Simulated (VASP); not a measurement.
Wanted: the native input for a VASP 6.6.1 run.

* Task: single point
* Functional: LDA
* Potentials or basis: VASP PAW LDA potentials, release 64 (H, Sn_d, Sr_sv, Ga_d)
* Cutoff: 500 eV
* k mesh: 5 × 5 × 4, shifted
* Occupations: fermi-dirac, width 0.1 eV
* Spin: no spin polarisation
* Dipole correction: no
* Further INCAR settings: ALGO = Normal; EDIFF = 1e-06; NBANDS = 27

The structure of SrGaSnH lies in POSCAR:

```
SrGaSnH
1.0
    2.1043114400      3.8023424400      0.0159502300
   -2.2130932400      3.8651478200     -0.0123022300
    0.0333734900      0.0024878700      5.1660788400
H Sn Sr Ga
1 1 1 1
Direct
    0.6863380000      0.6578720000      0.9484130000
    0.3336710000      0.3102350000      0.4503430000
    0.9254090000      0.0674550000      0.0217290000
    0.5902730000      0.7351850000      0.5343830000
```

One way to write it, as run:

INCAR

```
SYSTEM = SrGaSnH
PREC     = Accurate       ! precision mode
ENCUT    = 500            ! plane-wave cutoff, eV
EDIFF    = 1E-6           ! SCF threshold, eV
ISMEAR   = -1             ! smearing method
SIGMA    = 0.1            ! smearing width, eV
LREAL    = .False.        ! projectors in reciprocal space
LASPH    = .True.         ! aspherical terms in the spheres
NELM     = 120            ! most SCF steps
ALGO     = Normal         ! electronic algorithm
ISIF     = 2              ! what is computed and relaxed
LWAVE    = .False.        ! write WAVECAR
LCHARG   = .False.        ! write CHGCAR
GGA      = CA             ! functional
NBANDS   = 27             ! bands
GGA_COMPAT= .False.
```

KPOINTS

```
Automatic mesh
0
Gamma
  5 5 4
  0 0.5 0.5
```

Potentials or basis: VASP PAW LDA potentials, release 64 (H, Sn_d, Sr_sv, Ga_d).

Run with:

```bash
$ cat potpaw_LDA.64/H/POTCAR potpaw_LDA.64/Sn_d/POTCAR potpaw_LDA.64/Sr_sv/POTCAR potpaw_LDA.64/Ga_d/POTCAR > POTCAR
$ mpirun -np 1 vasp_std > vasp.out
```

Results of the run:

| Quantity | Value |
| --- | --- |
| Pressure | 2.6 GPa |
| Largest force | 4.794 eV/Å |
| Band gap on the k mesh | 0.42 eV (least direct gap 1.10 eV) |

Caveat: the stress differs along the axes, from -2 to 8 GPa; spin-orbit coupling is left out, which moves the levels of the heavy elements; a shifted mesh leaves out Γ, where band edges can lie; forces of over 1 eV/Å act on the atoms, so gaps and moduli don't describe the material at rest.

Wall time 73 s on 1 thread of Intel Xeon 8481C, on a shared host, peak memory 0.26 GiB.
